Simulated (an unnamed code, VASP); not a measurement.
# SnO2: VASP beside the unnamed code

POSCAR

```
SnO2
1.0
    1.5406276265      0.9636052561      4.3549526356
   -1.5406276265      0.9636052561      4.3549526356
    0.0000000000     -1.9272105122      4.3549526356
Sn O
1 2
Direct
    0.5000000000      0.5000000000      0.5000000000
    0.2412464623      0.2412464623      0.2412464623
    0.7587535377      0.7587535377      0.7587535377
```

Contents of INCAR.step1:

```
SYSTEM = SnO2
  PREC = Accurate
  ENCUT = 520
  ISMEAR = 0
  SIGMA = 0.05
  LREAL = .False.
  LASPH = .True.
  NELM = 60
  NBANDS = 20
  GGA = PE
  ALGO = Normal
  EDIFF = 1E-4
  LWAVE = .True.
  LCHARG = .False.
```

INCAR.step2

```
SYSTEM = SnO2
  PREC = Accurate
  ENCUT = 520
  EDIFF = 1E-7
  ISMEAR = 0
  SIGMA = 0.05
  LREAL = .False.
  LASPH = .True.
  NELM = 60
  ALGO = Normal
  ISIF = 2
  LWAVE = .False.
  LCHARG = .True.
  METAGGA = R2SCAN
  LMIXTAU = .True.
  LELF = .True.
  LVHAR = .True.
  NBANDS = 20
  ISTART = 1
```

KPOINTS

```
regular mesh
0
Gamma
  12 12 12
  0 0 0
```

Input for the unnamed code:

```yaml
crystal:
  lattice:
    - [1.5406276265, 0.9636052561, 4.3549526356]
    - [-1.5406276265, 0.9636052561, 4.3549526356]
    - [0.0, -1.9272105122, 4.3549526356]
  atoms:
    - { symbol: Sn, position: [0.5, 0.5, 0.5] }
    - { symbol: O, position: [0.2412464623, 0.2412464623, 0.2412464623] }
    - { symbol: O, position: [0.7587535377, 0.7587535377, 0.7587535377] }
basis:
  ecutwfc: 500
kpoints:
  mp_grid: { grid: [12, 12, 12] }
hamiltonian:
  xc: r2scan
scf:
  occupations: { method: gaussian, width: 0.05 }
output:
  forces: true
  stress: true
  eigenvalues: true
```

Change from the starting cell: strain -0.0400 x Voigt [1, -1, 0, 0, 0, 0], atoms carried along.

Alike in both runs: task single point; functional r2SCAN; k mesh 12 × 12 × 12; occupations gaussian, width 0.05 eV; no spin polarisation.

|  | VASP | unnamed code |
| --- | --- | --- |
| version | VASP 6.6.1 | unnamed code |
| potentials or method | VASP PAW PBE potentials, release 64 (Sn_d, O) | scalar-relativistic, plane waves, PAW |
| plane-wave cutoff (eV) | 520 | 500 |
| valence electrons in the cell | 26 | 26 |

The unnamed code gave:

| Property | Result |
| --- | --- |
| gap on the k mesh at the Fermi level (eV) | 2.29 |
| least direct gap on the mesh (eV) | 2.44 |
| pressure (GPa) | 1.2 |
| traceless stress, the component that is largest in VASP (GPa) | 10.08 |
| rms of the force components (eV/Å) | 0.033 |

Q: Estimate VASP's values.

A: gap on the k mesh at the Fermi level (eV): 2.28; least direct gap on the mesh (eV): 2.44; pressure (GPa): 2.4; traceless stress, the component that is largest in VASP (GPa): 10.62; rms of the force components (eV/Å): 0.076.

VASP's potentials were made for PBE, not for r2SCAN. Atom by atom the forces differ by 0.045 eV/Å (rms over components).

Cost of the runs:

- unnamed code: 40 s of wall time on 1 thread of an Arm Neoverse V1, started by `dft run input.yaml --threads 1 --pin off --max-ram 2560MiB --backend cpu --events-out ev --progress --plain --runs-dir out`.

Each run was timed once on a host shared with other jobs, which can slow it. A time includes anything else that the run computed. The unnamed code was a development build. These times show the scale of the cost.
